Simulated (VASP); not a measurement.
# BaTiO3 (R3m) in VASP: single point with PBE+U

Aim: the single point of BaTiO3 with PBE+U.

All numbers are computed with VASP 6.6.1; they aren't measurements. Logs are shortened: lines on timing, memory, paths and dates and some standing lists are left out, and cuts for length are marked.

## (1) The cell of the first run

Symmetry: R3m, No. 160, trigonal system. The conventional cell has a = 5.685 Å, b = 5.685 Å, c = 6.993 Å, α = 90.00°, β = 90.00°, γ = 120.00°. Ba (site symmetry 3m) has 12 O at 2.80 to 2.90 Å and 8 Ti at 3.39 to 3.60 Å within 3.7 Å. Within 2.5 Å of Ti (site symmetry 3m) lie 6 O at 1.88 to 2.15 Å. O (site symmetry m) has 2 Ti at 1.88 to 2.15 Å within 2.5 Å. O (site symmetry m) has 2 Ti at 1.88 to 2.15 Å within 2.5 Å.

## (2) Single point, PBE+U, collinear spin

POSCAR reads:

```
BaTiO3
1.0
   -4.0373036200     -0.0114214300     -4.0258218700
   -0.0114515900     -4.0258319200      0.0000000000
   -4.0144004400      0.0114214300      4.0258218700
Ba Ti O
2 2 6
Direct
    0.0000000000      0.0000000000      0.0000000000
    0.5000000000      0.0000000000      0.5000000000
    0.5155000000      0.5155000000      0.0000000000
    0.0155000000      0.5155000000      0.5000000000
    0.7369500000      0.4914000000      0.7544500000
    0.2369500000      0.4914000000      0.2544500000
    0.7369500000      0.4914000000      0.2455500000
    0.2369500000      0.4914000000      0.7455500000
    0.9914000000      0.9825000000      0.5000000000
    0.4914000000      0.9825000000      0.0000000000
```

INCAR.step1 reads:

```
ALGO     = Normal         # electronic algorithm
EDIFF    = 1E-6           # SCF threshold, eV
ENCUT    = 520            # plane-wave cutoff, eV
GGA      = PE             # functional
GGA_COMPAT= False        
ISIF     = 2              # what is computed and relaxed
ISMEAR   = -1             # smearing method
ISPIN    = 2              # spin polarisation
ISYM     = 0            
LASPH    = True           # aspherical terms in the spheres
LCHARG   = True           # write CHGCAR
LDAU     = True           # DFT+U
LDAUJ    = 0 0 0        
LDAUL    = -1 2 1         # shell
LDAUPRINT= 1            
LDAUTYPE = 2            
LDAUU    = 0 2.91 2.01    # U, eV
LMAXMIX  = 4              # l up to which the mixer works
LORBIT   = 11             # projections on sites
LREAL    = False          # projectors in reciprocal space
LWAVE    = False          # write WAVECAR
MAGMOM   = 0 0 1 1 0 0 0 0 0 0 # initial moments
NBANDS   = 55             # bands
NEDOS    = 2001           # points of the DOS
NELECT   = 82.0         
NELM     = 200            # most SCF steps
PREC     = Accurate       # precision mode
SIGMA    = 0.1            # smearing width, eV
```

KPOINTS.step1 reads:

```
k-points
0
Gamma
  3 5 3
```

INCAR.step2 reads:

```
ALGO     = Normal         # electronic algorithm
EDIFF    = 1E-6           # SCF threshold, eV
ENCUT    = 520            # plane-wave cutoff, eV
GGA      = PE             # functional
GGA_COMPAT= False        
ICHARG   = 11             # starting density
ISIF     = 2              # what is computed and relaxed
ISMEAR   = -5             # smearing method
ISPIN    = 2              # spin polarisation
ISYM     = 0            
LASPH    = True           # aspherical terms in the spheres
LCHARG   = False          # write CHGCAR
LDAU     = True           # DFT+U
LDAUJ    = 0 0 0        
LDAUL    = -1 2 1         # shell
LDAUPRINT= 1            
LDAUTYPE = 2            
LDAUU    = 0 2.91 2.01    # U, eV
LMAXMIX  = 4              # l up to which the mixer works
LORBIT   = 10             # projections on sites
LREAL    = False          # projectors in reciprocal space
LWAVE    = False          # write WAVECAR
MAGMOM   = 0 0 1 1 0 0 0 0 0 0 # initial moments
NEDOS    = 2001           # points of the DOS
NELECT   = 82.0         
NELM     = 200            # most SCF steps
PREC     = Accurate       # precision mode
SIGMA    = 0.1            # smearing width, eV
```

KPOINTS.step2 reads:

```
k-points
0
Gamma
  5 8 5
```

Potentials or basis: VASP PAW PBE potentials, release 64 (Ba_sv, Ti_sv, O).

Command:

```console
$ cat potpaw_PBE.64/Ba_sv/POTCAR potpaw_PBE.64/Ti_sv/POTCAR potpaw_PBE.64/O/POTCAR > POTCAR
$ cp INCAR.step1 INCAR
$ cp KPOINTS.step1 KPOINTS
$ mpirun -np 1 vasp_std > vasp.out
$ cp INCAR.step2 INCAR
$ cp KPOINTS.step2 KPOINTS
$ mpirun -np 1 vasp_std > vasp.out
```

OUTCAR:

```text
EDIFF = 1E-6
   ENCUT = 520
   GGA = PE
   ICHARG = 11
   ISIF = 2
   ISMEAR = -5
   ISPIN = 2
   ISYM = 0
   LASPH = True
   LORBIT = 10
   LREAL = False
   NELECT = 82.0
   NELM = 200
   PREC = Accurate

 ion  position               nearest neighbor table
   1  0.000  0.000  0.000-   6 2.80   8 2.80  10 2.80   8 2.84   6 2.84   5 2.84   7 2.84   9 2.84
                             9 2.84   5 2.90   7 2.90  10 2.90   3 3.39   3 3.45   4 3.45   4 3.45
   2  0.500  0.000  0.500-   5 2.80   7 2.80   9 2.80   7 2.84   5 2.84   6 2.84   8 2.84  10 2.84
                            10 2.84   6 2.90   8 2.90   9 2.90   4 3.39   4 3.45   3 3.45   3 3.45
   3  0.516  0.516  0.000-  10 1.88   7 1.88   5 1.88  10 2.15   8 2.15   6 2.15   1 3.39   1 3.45
                             2 3.45   2 3.45   2 3.52   1 3.52   2 3.52   1 3.60
   4  0.016  0.516  0.500-   9 1.88   8 1.88   6 1.88   9 2.15   7 2.15   5 2.15   2 3.39   2 3.45
                             1 3.45   1 3.45   1 3.52   2 3.52   1 3.52   2 3.60
   5  0.737  0.491  0.754-   3 1.88   4 2.15   2 2.80   2 2.84   1 2.84   1 2.90
   6  0.237  0.491  0.254-   4 1.88   3 2.15   1 2.80   1 2.84   2 2.84   2 2.90
   7  0.737  0.491  0.246-   3 1.88   4 2.15   2 2.80   2 2.84   1 2.84   1 2.90
   8  0.237  0.491  0.746-   4 1.88   3 2.15   1 2.80   1 2.84   2 2.84   2 2.90
   9  0.991  0.983  0.500-   4 1.88   4 2.15   2 2.80   1 2.84   1 2.84   2 2.90
  10  0.491  0.983  0.000-   3 1.88   3 2.15   1 2.80   2 2.84   2 2.84   1 2.90

IMPORTANT INFORMATION: All symmetrisations will be switched off!
NOSYMM: (Re-)initialisation of all symmetry stuff for point group C_1.

----------------------------------------------------------------------------------------

                                     Primitive cell

  volume of cell :     130.4962

  direct lattice vectors                    reciprocal lattice vectors
    -4.037303620 -0.011421430 -4.025821870    -0.124197312  0.000353283 -0.123845961
    -0.011451590 -4.025831920  0.000000000     0.000000000 -0.248395864  0.000704710
    -4.014400440  0.011421430  4.025821870    -0.124197312  0.000353283  0.124550524

  length of vectors
     5.701507932  4.025848207  5.685312926     0.175393612  0.248396864  0.175891813

  position of ions in fractional coordinates (direct lattice)
     0.000000000  0.000000000  0.000000000
     0.500000000  0.000000000  0.500000000
     0.515500000  0.515500000  0.000000000
     0.015500000  0.515500000  0.500000000
     0.736950000  0.491400000  0.754450000
     0.236950000  0.491400000  0.254450000
     0.736950000  0.491400000  0.245550000
     0.236950000  0.491400000  0.745550000
     0.991400000  0.982500000  0.500000000
     0.491400000  0.982500000  0.000000000

  ion indices of the primitive-cell ions
   primitive index   ion index
                 1           1
[... 196 lines left out ...]
  free energy    TOTEN  =       -52.70497093 eV

  energy without entropy =      -52.70497093  energy(sigma->0) =      -52.70497093

 E-fermi :   8.0224     XC(G=0): -11.3473

 val. band max:        8.0707962377   @ k =  -0.2000  -0.3750   0.4000
 cond. band min:       7.9634699383   @ k =   0.2000   0.1250   0.4000
 fundamental gap:     -0.1073262994
 Fermi energy:         8.0223808045

 spin component 1

 k-point     1 :       0.0000    0.0000    0.0000
  band No.  band energies     occupation
      1     -51.3863      1.00000
      2     -51.3842      1.00000
      3     -27.7899      1.00000
      4     -27.7698      1.00000
      5     -27.7366      1.00000
      6     -27.7248      1.00000
[... 2537 lines left out ...]
     49      10.4059      0.00000
     50      10.7391      0.00000

 [... further k-points ...]

------------------------ aborting loop because EDIFF is reached ----------------------------------------

  FORCE on cell =-STRESS in cart. coord.  units (eV):
  Direction    XX          YY          ZZ          XY          YZ          ZX
  --------------------------------------------------------------------------------------
  -------------------------------------------------------------------------------------
  Total       27.7279951     28.2268607     27.7282590     -0.4193675     -0.4612780     -0.9014338
  in kB      340.4325304    346.5573901    340.4357711     -5.1488152     -5.6633748    -11.0674203
  external PRESSURE =     342.4752305 kB  Pullay stress =       0.0000000 kB

 VOLUME and BASIS-vectors are now :
 -----------------------------------------------------------------------------
  energy-cutoff  :      520.00
  volume of cell :      130.50
      direct lattice vectors                 reciprocal lattice vectors
    -4.037303620 -0.011421430 -4.025821870    -0.124197312  0.000353283 -0.123845961
    -0.011451590 -4.025831920  0.000000000     0.000000000 -0.248395864  0.000704710
    -4.014400440  0.011421430  4.025821870    -0.124197312  0.000353283  0.124550524

 POSITION                                       TOTAL-FORCE (eV/Angst)
 -----------------------------------------------------------------------------------
      0.00000      0.00000      0.00000        -0.088961     -0.088435     -0.087243
     -4.02585      0.00000      0.00000        -0.087894     -0.088021     -0.086961
     -2.08713     -2.08120     -2.07531         2.094996      2.121569      2.093429
     -2.07568     -2.06978      1.95051         2.095244      2.123133      2.090534
     -6.00958     -1.97809      0.07045        -0.080961     -0.104766     -1.826135
     -1.98373     -1.97809      0.07045        -0.079437     -0.104449     -1.823163
     -3.96665     -1.98391     -1.97829        -1.820077     -0.103323     -0.078402
     -3.95520     -1.97248      2.04753        -1.821069     -0.103563     -0.076975
     -6.02103     -3.96099     -1.97829        -0.106783     -1.827002     -0.103246
     -1.99518     -3.96099     -1.97829        -0.105058     -1.825143     -0.101838
 -----------------------------------------------------------------------------------
    total drift:                                0.009025      0.003761      0.008959

  FREE ENERGIE OF THE ION-ELECTRON SYSTEM (eV)
  ---------------------------------------------------
  free  energy   TOTEN  =       -52.7049709288 eV

  energy  without entropy=      -52.7049709288  energy(sigma->0) =      -52.70497093

 total charge

# of ion       s       p       d       tot
------------------------------------------
    1        2.014   5.666   0.419   8.099
    2        2.014   5.666   0.419   8.099
    3        2.220   6.271   2.003  10.494
    4        2.220   6.271   2.003  10.494
    5        1.562   3.545   0.000   5.107
    6        1.562   3.546   0.000   5.108
    7        1.562   3.545   0.000   5.107
    8        1.562   3.545   0.000   5.107
    9        1.562   3.545   0.000   5.107
   10        1.562   3.544   0.000   5.106
--------------------------------------------------
tot         17.841  45.144   4.844  67.830

 magnetization (x)

# of ion       s       p       d       tot
------------------------------------------
    1        0.000  -0.001   0.035   0.035
    2        0.000  -0.001   0.035   0.035
    3        0.007   0.008   0.828   0.843
    4        0.007   0.008   0.829   0.844
    5       -0.001  -0.019   0.000  -0.020
    6       -0.001  -0.019   0.000  -0.020
    7       -0.001  -0.020   0.000  -0.021
    8       -0.001  -0.020   0.000  -0.020
    9       -0.001  -0.019   0.000  -0.020
   10       -0.001  -0.019   0.000  -0.020
--------------------------------------------------
tot          0.009  -0.101   1.727   1.635
```

Wall time 18 min (1 thread of Intel Xeon 6975P-C (Granite Rapids), shared host); peak memory 0.92 GiB.

Results:

* Net moment: 1.94 μB per cell
* Site moments: Ba +0.04; Ti +0.84; O -0.02 μB
* Valence electrons inside the program's atomic spheres: Ba 8.10; Ti 10.49; O 5.11

Eigenvalues of the final occupation matrices:
```csv
site,spin,trace,eigenvalues
site 3 d,1,1.42,0.21 0.21 0.30 0.33 0.37
site 3 d,2,0.61,0.07 0.07 0.07 0.20 0.20
site 4 d,1,1.42,0.21 0.21 0.30 0.32 0.37
site 4 d,2,0.61,0.07 0.07 0.07 0.20 0.20
```

Caveat: the k points lie up to 0.37 Å⁻¹ apart; the cell carries a net charge on a neutralising background, which shifts energy and pressure; the cell is charged against a uniform background, so pressure and absolute levels hang on convention; spin-orbit coupling is left out, which moves the levels of the heavy elements.
